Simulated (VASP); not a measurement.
# Au (P6_3/mmc) in VASP: a series of runs

Runs on Au. Level: PBE. Tasks: single point.

Everything below comes from runs of VASP 6.6.1. Logs are shortened: lines on timing, memory, paths and dates and some standing lists are left out, and cuts for length are marked.

**1. The cell of the first run**

It takes space group P6_3/mmc (No. 194, hexagonal). The conventional cell has a = 2.841 Å, b = 2.841 Å, c = 4.780 Å, α = 90.00°, β = 90.00°, γ = 120.00°. Au (site symmetry -6m2) has 12 Au at 2.84 to 2.90 Å within 3.7 Å.

This isn't the form of Au at room conditions, which is fcc.

**2. Single point, PBE (16.70 Å³/atom)**

Input file INCAR:

```
  ALGO = Normal
  EDIFF = 1E-7
  ENCUT = 520
  GGA = PE
  ISIF = 2
  ISMEAR = -1
  LASPH = True
  LCHARG = True
  LELF = True
  LREAL = False
  LVHAR = True
  LWAVE = False
  NBANDS = 18
  NELM = 80
  PREC = Accurate
  SIGMA = 0.05
```

Input file KPOINTS:

```
k-points
0
Gamma
  18 18 10
```

Input file POSCAR:

```
Au
1.0
    2.8407997153      0.0000000000      0.0000000000
   -1.4203998576      2.4602047205      0.0000000000
    0.0000000000      0.0000000000      4.7803802105
Au
2
Direct
    0.3333333333      0.6666666667      0.7500000000
    0.6666666667      0.3333333333      0.2500000000
```

Potentials or basis: VASP PAW PBE potentials, release 64 (Au).

Launch:

```
> cat potpaw_PBE.64/Au/POTCAR > POTCAR
> mpirun -np 1 vasp_std > vasp.out
```

OUTCAR:

```text
EDIFF = 1E-7
   ENCUT = 520
   GGA = PE
   ISIF = 2
   ISMEAR = -1
   LASPH = True
   LREAL = False
   NELM = 80
   PREC = Accurate

 ion  position               nearest neighbor table
   1  0.333  0.667  0.750-   2 2.90   2 2.90   2 2.90   2 2.90   2 2.90   2 2.90
   2  0.667  0.333  0.250-   1 2.90   1 2.90   1 2.90   1 2.90   1 2.90   1 2.90

  LATTYP: Found a hexagonal cell.
 ALAT       =     2.8407997153
 C/A-ratio  =     1.6827586207

  Lattice vectors:

 A1 = (   2.8407997153,   0.0000000000,   0.0000000000)
 A2 = (  -1.4203998576,   2.4602047205,   0.0000000000)
 A3 = (   0.0000000000,   0.0000000000,   4.7803802105)

Analysis of symmetry for initial positions (statically):
=====================================================================
 Subroutine PRICEL returns:
 Original cell was already a primitive cell.

 Routine SETGRP: Setting up the symmetry group for a
 hexagonal supercell.

 Subroutine GETGRP returns: Found 24 space group operations
 (whereof 12 operations were pure point group operations)
 out of a pool of 24 trial point group operations.

The static configuration has the point symmetry D_3d.
 The point group associated with its full space group is D_6h.

Analysis of symmetry for dynamics (positions and initial velocities):
=====================================================================
 Subroutine PRICEL returns:
 Original cell was already a primitive cell.

 Routine SETGRP: Setting up the symmetry group for a
 hexagonal supercell.

 Subroutine GETGRP returns: Found 24 space group operations
 (whereof 12 operations were pure point group operations)
 out of a pool of 24 trial point group operations.

The dynamic configuration has the point symmetry D_3d.
 The point group associated with its full space group is D_6h.

 Subroutine INISYM returns: Found 24 space group operations
 (whereof 12 operations are pure point group operations),
 and found     1 'primitive' translations

----------------------------------------------------------------------------------------

                                     Primitive cell

  volume of cell :      33.4098

  direct lattice vectors                    reciprocal lattice vectors
     2.840799715  0.000000000  0.000000000     0.352013553  0.203235119  0.000000000
[... 81 lines left out ...]
   LNONCOLLINEAR =      F non collinear calculations
   LSORBIT =      F    spin-orbit coupling
   LASPH  =      T    aspherical Exc in radial PAW
   ENCUT  =  520.0 eV  38.22 Ry    6.18 a.u.   5.28  5.28  8.89*2*pi/ulx,y,z
   NELM   =     80;   NELMIN=  2; NELMDL= -5     # of ELM steps
   EDIFF  = 0.1E-06   stopping-criterion for ELM
   LREAL  =      F    real-space projection
   EDIFFG = 0.1E-05   stopping-criterion for IOM
   NSW    =      0    number of steps for IOM
   IBRION =     -1    ionic relax: 0-MD 1-quasi-New 2-CG
   NFREE  =      0    steps in history (QN), initial steepest desc. (CG)
   ISIF   =      2    stress and relaxation
   ISYM   =      2    0-nonsym 1-usesym 2-fastsym
   POTIM  = 0.5000    time-step for ionic-motion
   TEBEG  =    0.0;   TEEND  =   0.0 temperature during run
   PSTRESS=    0.0 pullay stress
   NELECT =      22.0000    total number of electrons
   NUPDOWN=      -1.0000    fix difference up-down
   EMIN   =  10.00;   EMAX   =-10.00  energy-range for DOS
   EFERMI =   0.00;   METHOD = LEGACY
   ISMEAR =    -1;   SIGMA  =   0.05  broadening in eV -4-tet -1-fermi 0-gaus
   EFERMI_NEDOS =   21; number of points for ismear=-14 and -15
   IALGO  =     38    algorithm
   IMIX   =      4    mixing-type and parameters
     AMIX     =   0.40;   BMIX     =  1.00
     AMIX_MAG =   1.60;   BMIX_MAG =  1.00
  volume/ion in A,a.u.               =      16.70       112.73
  Fermi-wavevector in a.u.,A,eV,Ry     =   1.424266  2.691472 27.599857  2.028532
  Thomas-Fermi vector in A             =   2.544775
   LORBIT       =      0    0 simple, 1 ext, 2 COOP (PROOUT), +10 PAW based schemes
   GGA     = PE    functional components
   LHFCALC =     F    Hartree Fock is set to
   AEXX    =    0.0000 exact exchange contribution
   IVDW    =     0    specifies the selected vdW correction
   LEPSILON=     F    determine dielectric tensor
   LRPA    =     F    only Hartree local field effects (RPA)
 non-spin polarized calculation
  energy-cutoff  :      520.00
  volume of cell :       33.41
 maximum number of plane-waves:       912
 NGX is ok and might be reduce to    24

 number of electron      22.0000000 magnetization

 Free energy of the ion-electron system (eV)
  ---------------------------------------------------
  ext. energy  EPLUGINS =         0.00000000
  ---------------------------------------------------
  free energy    TOTEN  =        -6.33292741 eV

  energy without entropy =       -6.32524375  energy(sigma->0) =       -6.32908558

 E-fermi :   9.7866     XC(G=0): -12.8368

 val. band max:        9.7856427017   @ k =   0.1667   0.0556   0.2000
 cond. band min:       9.7876664219   @ k =   0.3333   0.1667   0.2000
 fundamental gap:      0.0020237201
 Fermi energy:         9.7866446005

 k-point     1 :       0.0000    0.0000    0.0000
  band No.  band energies     occupation
      1      -0.2599      2.00000
      2       2.2137      2.00000
      3       4.8077      2.00000
      4       5.1094      2.00000
      5       5.1094      2.00000
      6       5.4312      2.00000
[... 481 lines left out ...]
      5       5.3206      2.00000
      6       5.4323      2.00000
[... 10 lines left out ...]
     17      22.1024      0.00000
     18      24.5437      0.00000

 [... further k-points ...]

------------------------ aborting loop because EDIFF is reached ----------------------------------------

  FORCE on cell =-STRESS in cart. coord.  units (eV):
  Direction    XX          YY          ZZ          XY          YZ          ZX
  --------------------------------------------------------------------------------------
  -------------------------------------------------------------------------------------
  Total        2.6903849      2.6903849      2.4581407      0.0000000      0.0000000      0.0000000
  in kB      129.0181151    129.0181151    117.8807855      0.0000000      0.0000000      0.0000000
  external PRESSURE =     125.3056719 kB  Pullay stress =       0.0000000 kB

 VOLUME and BASIS-vectors are now :
 -----------------------------------------------------------------------------
  energy-cutoff  :      520.00
  volume of cell :       33.41
      direct lattice vectors                 reciprocal lattice vectors
     2.840799715  0.000000000  0.000000000     0.352013553  0.203235119  0.000000000
    -1.420399858  2.460204721  0.000000000     0.000000000  0.406470239  0.000000000
     0.000000000  0.000000000  4.780380210     0.000000000  0.000000000  0.209188382

 POSITION                                       TOTAL-FORCE (eV/Angst)
 -----------------------------------------------------------------------------------
     -0.00000      1.64014      3.58529         0.000000      0.000000      0.000000
      1.42040      0.82007      1.19510        -0.000000     -0.000000      0.000000
 -----------------------------------------------------------------------------------
    total drift:                               -0.000000      0.000000     -0.000000

  FREE ENERGIE OF THE ION-ELECTRON SYSTEM (eV)
  ---------------------------------------------------
  free  energy   TOTEN  =        -6.3329274085 eV

  energy  without entropy=       -6.3252437455  energy(sigma->0) =       -6.32908558
```

stdout:

```text
POSCAR found type information on POSCAR Au
 POSCAR found :  1 types and       2 ions
 scaLAPACK will be used
 LDA part: xc-table for (Slater+PW92), standard interpolation
 POSCAR, INCAR and KPOINTS ok, starting setup
 FFT: planning ... GRIDC
 FFT: planning ... GRID_SOFT
 FFT: planning ... GRID
 WAVECAR not read
 entering main loop
```

Wall time 32 s (1 thread of Intel Xeon 6975P-C (Granite Rapids), shared host); peak memory 0.24 GiB.

What came out:

```yaml
Free_energy: -6.3329 eV
Pressure: 12.5 GPa
Band_gap_on_the_k_mesh: zero (bands 11 and 12 overlap by 7.14 eV)
```

Caveat: the cell stands under pressure; spin-orbit coupling is left out, which moves the levels of the heavy elements.

**3. Single point, PBE (17.06 Å³/atom)**

This run uses another cell than the first one, of 17.06 Å³/atom.

Input file INCAR:

```
SYSTEM = Au
PREC = Accurate
ENCUT = 520
EDIFF = 1E-7
ISMEAR = -1
SIGMA = 0.05
LREAL = .False.
LASPH = .True.
NELM = 60
ALGO = Normal
ISIF = 2
LWAVE = .False.
LCHARG = .True.
GGA = PE
LELF = .True.
LVHAR = .True.
NBANDS = 18
```

Input file KPOINTS:

```
Automatic mesh
0
Gamma
  18 18 10
  0 0 0
```

Input file POSCAR:

```
Au
1.0
    2.8608060062      0.0000000000      0.0000000000
   -1.4304030031      2.4775306767      0.0000000000
    0.0000000000      0.0000000000      4.8140459691
Au
2
Direct
    0.3333333333      0.6666666667      0.7500000000
    0.6666666667      0.3333333333      0.2500000000
```

Potentials or basis: VASP PAW PBE potentials, release 64 (Au).

Launch:

```
> cat potpaw_PBE.64/Au/POTCAR > POTCAR
> mpirun -np 1 vasp_std > vasp.out
```

Wall time 34 s (1 thread of Intel Xeon 6975P-C (Granite Rapids), shared host); peak memory 0.24 GiB.

Results (log left out):

| Quantity | Value |
| --- | --- |
| Free energy | -6.3798 eV |
| Pressure | 8.4 GPa |
| Band gap on the k mesh | zero (bands 11 and 12 overlap by 6.98 eV) |

Stress tensor (GPa, compression positive):
```
8.71 0.00 0.00
0.00 8.71 0.00
0.00 0.00 7.87
```

Levels at points of the mesh, in eV from the Fermi level:
```csv
k point,band 7,band 8,band 9,band 10,band 11,band 12,band 13,band 14,band 15,band 16
"(0.00, 0.00, 0.00)",-4.25,-3.54,-3.54,-2.18,-2.18,-1.13,2.67,14.62,15.70,16.80
"(0.50, 0.00, 0.00)",-3.69,-1.95,-1.85,-1.67,0.40,1.62,5.77,7.30,7.39,10.40
"(0.00, 0.00, 0.50)",-4.59,-4.59,-2.64,-2.64,-2.64,-2.64,10.61,10.61,14.92,14.92
"(0.50, 0.00, 0.50)",-2.42,-2.42,-1.75,-1.75,0.48,0.48,4.01,4.01,13.22,13.22
```

Caveat: the cell stands under pressure; spin-orbit coupling is left out, which moves the levels of the heavy elements.

**4. Single point, PBE (z stretched by -3 %, then relaxed in part)**

Input file INCAR:

```
SYSTEM = Au
PREC = Accurate ; ENCUT = 520
EDIFF = 1E-7 ; ISMEAR = -1
SIGMA = 0.05 ; LREAL = .FALSE.
LASPH = .TRUE. ; NELM = 80
ALGO = Normal ; ISIF = 2
LWAVE = .FALSE. ; LCHARG = .TRUE.
GGA = PE ; LELF = .TRUE.
LVHAR = .TRUE. ; NBANDS = 18
```

Input file KPOINTS:

```
regular mesh
0
G
  18 18 10
  0 0 0
```

Input file POSCAR:

```
Au
1.0
    2.9000000000      0.0000000000      0.0000000000
   -1.4500000000      2.5114736710      0.0000000000
    0.0000000000      0.0000000000      4.7336000000
Au
2
Direct
    0.3333333333      0.6666666667      0.7500000000
    0.6666666667      0.3333333333      0.2500000000
```

Potentials or basis: VASP PAW PBE potentials, release 64 (Au).

Launch:

```
> cat potpaw_PBE.64/Au/POTCAR > POTCAR
> mpirun -np 1 vasp_std > vasp.out
```

OUTCAR:

```text
SYSTEM = Au
   PREC = Accurate
   ENCUT = 520
   EDIFF = 1E-7
   ISMEAR = -1
   LREAL = .FALSE.
   LASPH = .TRUE.
   NELM = 80
   ISIF = 2
   GGA = PE

 ion  position               nearest neighbor table
   1  0.333  0.667  0.750-   2 2.90   2 2.90   2 2.90   2 2.90   2 2.90   2 2.90
   2  0.667  0.333  0.250-   1 2.90   1 2.90   1 2.90   1 2.90   1 2.90   1 2.90

  LATTYP: Found a hexagonal cell.
 ALAT       =     2.9000000000
 C/A-ratio  =     1.6322758621

  Lattice vectors:

 A1 = (   2.9000000000,   0.0000000000,   0.0000000000)
 A2 = (  -1.4500000000,   2.5114736710,   0.0000000000)
 A3 = (   0.0000000000,   0.0000000000,   4.7336000000)

Analysis of symmetry for initial positions (statically):
=====================================================================
 Subroutine PRICEL returns:
 Original cell was already a primitive cell.

 Routine SETGRP: Setting up the symmetry group for a
 hexagonal supercell.

 Subroutine GETGRP returns: Found 24 space group operations
 (whereof 12 operations were pure point group operations)
 out of a pool of 24 trial point group operations.

The static configuration has the point symmetry D_3d.
 The point group associated with its full space group is D_6h.

Analysis of symmetry for dynamics (positions and initial velocities):
=====================================================================
 Subroutine PRICEL returns:
 Original cell was already a primitive cell.

 Routine SETGRP: Setting up the symmetry group for a
 hexagonal supercell.

 Subroutine GETGRP returns: Found 24 space group operations
 (whereof 12 operations were pure point group operations)
 out of a pool of 24 trial point group operations.

The dynamic configuration has the point symmetry D_3d.
 The point group associated with its full space group is D_6h.

 Subroutine INISYM returns: Found 24 space group operations
 (whereof 12 operations are pure point group operations),
 and found     1 'primitive' translations

[... 110 lines left out ...]
   EFERMI_NEDOS =   21; number of points for ismear=-14 and -15
   IALGO  =     38    algorithm
   IMIX   =      4    mixing-type and parameters
     AMIX     =   0.40;   BMIX     =  1.00
     AMIX_MAG =   1.60;   BMIX_MAG =  1.00
  volume/ion in A,a.u.               =      17.24       116.33
  Fermi-wavevector in a.u.,A,eV,Ry     =   1.409428  2.663433 27.027813  1.986488
  Thomas-Fermi vector in A             =   2.531485
   LORBIT       =      0    0 simple, 1 ext, 2 COOP (PROOUT), +10 PAW based schemes
   GGA     = PE    functional components
   LHFCALC =     F    Hartree Fock is set to
   AEXX    =    0.0000 exact exchange contribution
   IVDW    =     0    specifies the selected vdW correction
   LEPSILON=     F    determine dielectric tensor
   LRPA    =     F    only Hartree local field effects (RPA)
 non-spin polarized calculation
  energy-cutoff  :      520.00
  volume of cell :       34.48
 maximum number of plane-waves:       966
 NGX is ok and might be reduce to    24

 number of electron      22.0000004 magnetization

 Free energy of the ion-electron system (eV)
  ---------------------------------------------------
  ext. energy  EPLUGINS =         0.00000000
  ---------------------------------------------------
  free energy    TOTEN  =        -6.39433023 eV

  energy without entropy =       -6.38811179  energy(sigma->0) =       -6.39122101

 E-fermi :   9.2129     XC(G=0): -12.6480

 val. band max:        9.2077038672   @ k =   0.1111   0.0000   0.1000
 cond. band min:       9.2702186836   @ k =   0.3333   0.1667   0.3000
 fundamental gap:      0.0625148164
 Fermi energy:         9.2129110563

 k-point     1 :       0.0000    0.0000    0.0000
  band No.  band energies     occupation
      1      -0.4514      2.00000
      2       2.0705      2.00000
      3       4.6415      2.00000
      4       4.7645      2.00000
      5       4.7645      2.00000
      6       5.1059      2.00000
[... 481 lines left out ...]
      5       5.0163      2.00000
      6       5.0417      2.00000
[... 10 lines left out ...]
     17      21.5257      0.00000
     18      23.8567      0.00000

 [... further k-points ...]

------------------------ aborting loop because EDIFF is reached ----------------------------------------

  FORCE on cell =-STRESS in cart. coord.  units (eV):
  Direction    XX          YY          ZZ          XY          YZ          ZX
  --------------------------------------------------------------------------------------
  -------------------------------------------------------------------------------------
  Total        1.2624627      1.2624627      1.6888618      0.0000000     -0.0000000      0.0000000
  in kB       58.6693075     58.6693075     78.4849728      0.0000000     -0.0000000      0.0000000
  external PRESSURE =      65.2745292 kB  Pullay stress =       0.0000000 kB

 VOLUME and BASIS-vectors are now :
 -----------------------------------------------------------------------------
  energy-cutoff  :      520.00
  volume of cell :       34.48
      direct lattice vectors                 reciprocal lattice vectors
     2.900000000  0.000000000  0.000000000     0.344827586  0.199086300  0.000000000
    -1.450000000  2.511473671  0.000000000     0.000000000  0.398172599  0.000000000
     0.000000000  0.000000000  4.733600000     0.000000000  0.000000000  0.211255704

 POSITION                                       TOTAL-FORCE (eV/Angst)
 -----------------------------------------------------------------------------------
     -0.00000      1.67432      3.55020         0.000000     -0.000000      0.000000
      1.45000      0.83716      1.18340        -0.000000      0.000000      0.000000
 -----------------------------------------------------------------------------------
    total drift:                                0.000000     -0.000000      0.000000

  FREE ENERGIE OF THE ION-ELECTRON SYSTEM (eV)
  ---------------------------------------------------
  free  energy   TOTEN  =        -6.3943302256 eV

  energy  without entropy=       -6.3881117861  energy(sigma->0) =       -6.39122101
```

OSZICAR:

```text
N       E                     dE             d eps       ncg     rms          rms(c)
DAV:   1     0.124144276053E+03    0.12414E+03   -0.11758E+04  7992   0.119E+03
DAV:   2    -0.481295397902E+01   -0.12896E+03   -0.12301E+03  8472   0.262E+02
DAV:   3    -0.691746650189E+01   -0.21045E+01   -0.20924E+01  9500   0.337E+01
DAV:   4    -0.692627716650E+01   -0.88107E-02   -0.88098E-02  8872   0.229E+00
DAV:   5    -0.692635579751E+01   -0.78631E-04   -0.78632E-04  8856   0.232E-01    0.128E+01
DAV:   6    -0.643398255271E+01    0.49237E+00   -0.91004E-01  8226   0.880E+00    0.820E+00
DAV:   7    -0.639873279020E+01    0.35250E-01   -0.10691E-01  8752   0.301E+00    0.332E+00
DAV:   8    -0.639434408259E+01    0.43887E-02   -0.97527E-03  8282   0.815E-01    0.361E-01
DAV:   9    -0.639431657127E+01    0.27511E-04   -0.44242E-05  8972   0.576E-02    0.279E-02
DAV:  10    -0.639433039220E+01   -0.13821E-04   -0.59331E-06  8788   0.239E-02    0.410E-03
DAV:  11    -0.639433023290E+01    0.15930E-06   -0.21278E-07  8994   0.357E-03    0.854E-04
DAV:  12    -0.639433022559E+01    0.73148E-08   -0.44328E-09  4300   0.584E-04
   1 F= -.63943302E+01 E0= -.63912210E+01  d E =-.621844E-02
```

stdout:

```text
POSCAR found type information on POSCAR Au
 POSCAR found :  1 types and       2 ions
 scaLAPACK will be used
 LDA part: xc-table for (Slater+PW92), standard interpolation
 POSCAR, INCAR and KPOINTS ok, starting setup
 FFT: planning ... GRIDC
 FFT: planning ... GRID_SOFT
 FFT: planning ... GRID
 WAVECAR not read
 entering main loop
```

Run time: 35 s. Hardware: 1 thread of Intel Xeon 6975P-C (Granite Rapids), shared host; peak memory 0.24 GiB.

Results:

```yaml
Free_energy: -6.3943 eV
Pressure: 6.5 GPa
Band_gap_on_the_k_mesh: zero (bands 11 and 12 overlap by 6.85 eV)
```

Stress tensor (GPa, compression positive):
```
5.87 0.00 0.00
0.00 5.87 0.00
0.00 0.00 7.85
```

Caveat: the cell differs from its parent crystal (z stretched by -3 %, then relaxed in part); the cell stands under pressure; spin-orbit coupling is left out, which moves the levels of the heavy elements.

(Part 1 of 2 ends here.)

The gap in the log of VASP goes by the Fermi energy; the results here count the filled bands.